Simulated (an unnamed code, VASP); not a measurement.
CdO: VASP beside the unnamed code

File INCAR:

```
PREC = Accurate ; ENCUT = 600
EDIFF = 1E-6 ; ISMEAR = -1
SIGMA = 0.05 ; LREAL = F
LASPH = T ; NELM = 120
ALGO = Normal ; ISIF = 2
LWAVE = F ; LCHARG = T
GGA = CA ; LELF = T
LVHAR = T ; NBANDS = 16
GGA_COMPAT = F
```

Contents of KPOINTS:

```
Automatic mesh
0
Gamma
  10 10 10
```

The input POSCAR:

```
CdO
1.0
    0.0000000000      2.3955803263      2.3955803263
    2.3955803263      0.0000000000      2.3955803263
    2.3955803263      2.3955803263      0.0000000000
Cd O
1 1
Direct
    0.0000000000      0.0000000000      0.0000000000
    0.5000000000      0.5000000000      0.5000000000
```

The input input.yaml:

```yaml
crystal:
  lattice:
    - [0.0, 2.3955803263, 2.3955803263]
    - [2.3955803263, 0.0, 2.3955803263]
    - [2.3955803263, 2.3955803263, 0.0]
  atoms:
    - { symbol: Cd, position: [0.0, 0.0, 0.0] }
    - { symbol: O, position: [0.5, 0.5, 0.5] }
hamiltonian:
  xc: lda
  pseudopotentials: { kind: paw }
kpoints:
  mp_grid: { grid: [10, 10, 10] }
scf:
  occupations: { method: fermi_dirac, width: 0.05 }
output:
  forces: true
  stress: true
  eigenvalues: true
  write_density: true
  write_potential: true
  elf: true
  volumetric_format: npy
```

Alike in both runs: task single point; functional LDA; k mesh 10 × 10 × 10; occupations fermi-dirac, width 0.05 eV; no spin polarisation.

|  | VASP | unnamed code |
| --- | --- | --- |
| version | VASP 6.6.1 | unnamed code |
| potentials or method | VASP PAW LDA potentials, release 64 (Cd, O) | unnamed-code PAW |
| plane-wave cutoff (eV) | 600 | 420 |
| valence electrons in the cell | 18 | 26 |

```tsv
	VASP	unnamed code	unnamed code less VASP
gap on the k mesh at the Fermi level (eV)	none	none	-
pressure (GPa)	-11.7	-12.8	-1.14
```

LDA's correlation is that of Perdew and Zunger in VASP and of Perdew and Wang (1992) in the unnamed code. A gap of «none» marks a metal or a gap that the smearing closes. VASP's potentials hold 18 valence electrons a cell and the unnamed code's 26, so a difference there can come from the potentials and not from the codes.

Run times:

|  | VASP | unnamed code |
| --- | --- | --- |
| wall time | not given | 1.2 s |
| run on | 1 core | 1 thread |
| processor | Intel Xeon Platinum 8259CL (Skylake/Cascade Lake) | Intel Xeon at 2.3 GHz |
| launch command | `mpirun -np 1 vasp_std > vasp.out` | `dft run input.yaml --threads 1 --pin off --max-ram 3584MiB --backend cpu --events-out ev --progress --plain --runs-dir out` |

Each run was timed once on a shared host, so it is rough. A time includes anything else that the run computed. The unnamed code was a development build.
